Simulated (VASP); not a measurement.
Crystal: Ti.

```xyz
1
Lattice="2.6900 0.0000 0.0000 0.0000 2.6900 0.0000 0.0000 0.0000 2.6900" Properties=species:S:1:pos:R:3 pbc="T T T"
Ti    0.0000    0.0000    0.0000
```

This isn't the form of Ti at room conditions, which is hcp.

- Program: VASP 6.6.1
- Task: relaxation of cell and atoms
- Functional: r2SCAN
- Potentials or basis: VASP PAW PBE potentials, release 64 (Ti_sv)
- Cutoff: 550 eV
- k mesh: 8 × 8 × 8
- Occupations: fermi-dirac, width 0.1 eV
- Spin: no spin polarisation

At the start: pressure -4.3 GPa; volume 19.47 Å³/atom.

Question: How do energy, volume and symmetry change on relaxing?

Answer: Over 3 steps the energy falls by 15.4 meV/atom and the volume is 18.37 Å³/atom (-5.6 %); space group Pm-3m (No. 221, to 0.1 Å) before and after.

The path:
```csv
step,energy change (eV),largest force (eV/Å),pressure (GPa),volume (Å³)
1,0.0000,0.0000,-4.33,19.47
2,-0.0135,0.0000,1.65,18.02
3,-0.0154,0.0000,0.01,18.37
```

Final structure:
```
Ti
1.0
     2.63871    0.00000    0.00000
     0.00000    2.63871    0.00000
     0.00000    0.00000    2.63871
Ti
1
Direct
  0.00000 0.00000 0.00000
```

Caveat: the PAW data sets were made with another functional, which shifts forces and pressure a little.

Time and hardware: the r2SCAN cell relaxation behind this needed 2.8 min of wall time on one MPI rank of Intel Xeon 8481C. Launch command: `mpirun -np 1 vasp_std > vasp.out`. The host was shared with other jobs, which can slow a run.
